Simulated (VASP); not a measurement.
# Sr (P6/mmm) in VASP: a series of runs, part 2 of 2

VASP 6.6.1.

### 4 Single point, LDA (46.84 Å³/atom)

This run uses another cell than the first one, of 46.84 Å³/atom.

INCAR

```
PREC = Accurate
ENCUT = 520
EDIFF = 1E-6
ISMEAR = -1
SIGMA = 0.1
LREAL = F
LASPH = T
NELM = 60
ALGO = Normal
ISIF = 2
LWAVE = F
LCHARG = F
GGA = CA
NBANDS = 22
```

KPOINTS

```
Automatic mesh
0
Gamma
  6 6 9
```

POSCAR

```
Sr
1.0
    6.4873883404      0.0000000000      0.0000000000
   -3.2436941702      5.6182431070      0.0000000000
    0.0000000000      0.0000000000      3.8551569595
Sr
3
Direct
    0.0000000000      0.0000000000      0.0000000000
    0.3333333333      0.6666666667      0.5000000000
    0.6666666667      0.3333333333      0.5000000000
```

Potentials or basis: VASP PAW LDA potentials, release 64 (Sr_sv).

The run is started by

```bash
$ cat potpaw_LDA.64/Sr_sv/POTCAR > POTCAR
$ mpirun -np 1 vasp_std > vasp.out
```

OUTCAR:

```text
PREC = Accurate
   ENCUT = 520
   EDIFF = 1E-6
   ISMEAR = -1
   LREAL = F
   LASPH = T
   NELM = 60
   ISIF = 2
   GGA = CA

 ion  position               nearest neighbor table
   1  0.000  0.000  0.000-   2 4.21   3 4.21   2 4.21   3 4.21   2 4.21   2 4.21   3 4.21   3 4.21
                             3 4.21   3 4.21   2 4.21   2 4.21
   2  0.333  0.667  0.500-   3 3.75   3 3.75   3 3.75   1 4.21   1 4.21   1 4.21   1 4.21   1 4.21
                             1 4.21
   3  0.667  0.333  0.500-   2 3.75   2 3.75   2 3.75   1 4.21   1 4.21   1 4.21   1 4.21   1 4.21
                             1 4.21

  LATTYP: Found a hexagonal cell.
 ALAT       =     6.4873883404
 C/A-ratio  =     0.5942540753

  Lattice vectors:

 A1 = (   6.4873883404,   0.0000000000,   0.0000000000)
 A2 = (  -3.2436941702,   5.6182431070,   0.0000000000)
 A3 = (   0.0000000000,   0.0000000000,   3.8551569595)

Analysis of symmetry for initial positions (statically):
=====================================================================
 Subroutine PRICEL returns:
 Original cell was already a primitive cell.

 Routine SETGRP: Setting up the symmetry group for a
[... 167 lines left out ...]
  energy without entropy =       -5.44722847  energy(sigma->0) =       -5.51881257

 E-fermi :   1.9672     XC(G=0):  -8.0734

 val. band max:        1.9578092274   @ k =   0.0000   0.0000   0.3333
 cond. band min:       1.9688906525   @ k =   0.1667  -0.0000   0.3333
 fundamental gap:      0.0110814251
 Fermi energy:         1.9672210518

 k-point     1 :       0.0000    0.0000    0.0000
  band No.  band energies     occupation
      1     -34.1993      2.00000
      2     -34.1574      2.00000
      3     -34.1057      2.00000
      4     -16.4418      2.00000
      5     -16.4418      2.00000
      6     -16.2886      2.00000
[... 589 lines left out ...]
     21       4.1478      0.00000
     22       4.2691      0.00000

 [... further k-points ...]

------------------------ aborting loop because EDIFF is reached ----------------------------------------

  FORCE on cell =-STRESS in cart. coord.  units (eV):
  Direction    XX          YY          ZZ          XY          YZ          ZX
  --------------------------------------------------------------------------------------
  -------------------------------------------------------------------------------------
  Total        0.5185035      0.5185035      0.4158641      0.0000000      0.0000000      0.0000000
  in kB        5.9122096      5.9122096      4.7418690      0.0000000      0.0000000      0.0000000
  external PRESSURE =       5.5220960 kB  Pullay stress =       0.0000000 kB

 VOLUME and BASIS-vectors are now :
 -----------------------------------------------------------------------------
  energy-cutoff  :      520.00
  volume of cell :      140.51
      direct lattice vectors                 reciprocal lattice vectors
     6.487388340  0.000000000  0.000000000     0.154145235  0.088995793  0.000000000
    -3.243694170  5.618243107  0.000000000     0.000000000  0.177991586  0.000000000
     0.000000000  0.000000000  3.855156959     0.000000000  0.000000000  0.259392811

 POSITION                                       TOTAL-FORCE (eV/Angst)
 -----------------------------------------------------------------------------------
      0.00000      0.00000      0.00000         0.000000      0.000000      0.000000
     -0.00000      3.74550      1.92758        -0.000000      0.000000      0.000000
      3.24369      1.87275      1.92758         0.000000     -0.000000      0.000000
 -----------------------------------------------------------------------------------
    total drift:                               -0.000000      0.000000     -0.000000

  FREE ENERGIE OF THE ION-ELECTRON SYSTEM (eV)
  ---------------------------------------------------
  free  energy   TOTEN  =        -5.5903966757 eV

  energy  without entropy=       -5.4472284685  energy(sigma->0) =       -5.51881257
```

stdout:

```text
POSCAR found type information on POSCAR Sr
 POSCAR found :  1 types and       3 ions
 scaLAPACK will be used
 LDA part: xc-table for (Slater(with rela. corr.)+CA(PZ))
 , standard interpolation
 POSCAR, INCAR and KPOINTS ok, starting setup
 FFT: planning ... GRIDC
 FFT: planning ... GRID_SOFT
 FFT: planning ... GRID
 WAVECAR not read
 entering main loop
```

Run time: 80 s. Hardware: 1 thread of Intel Xeon 6975P-C (Granite Rapids), shared host; peak memory 0.24 GiB.

Results:

* Free energy: -5.5904 eV
* Pressure: 0.6 GPa
* Band gap on the k mesh: zero (bands 15 and 16 overlap by 0.41 eV)

### 5 Summary

| cell | gap on the mesh (eV) | pressure (GPa) |
| --- | --- | --- |
| a = 6.302, b = 6.302, c = 3.745 Å, angles 90.0, 90.0, 120.0°, 3 atoms | none | 2.0 |
| a = 6.396, b = 6.396, c = 3.801 Å, angles 90.0, 90.0, 120.0°, 3 atoms | none | 1.2 |
| a = 6.487, b = 6.487, c = 3.855 Å, angles 90.0, 90.0, 120.0°, 3 atoms | none | 0.6 |

Alike in all rows: task single point; level LDA; potentials or basis VASP PAW LDA potentials, release 64 (Sr_sv); no spin polarisation; k mesh 6 × 6 × 9; cutoff (eV) 520; smearing fermi-dirac 0.1 eV.

Total energies depend on the potentials used, so only differences within one code and one set of settings carry meaning.

The gap in the log of VASP goes by the Fermi energy; the results here count the filled bands.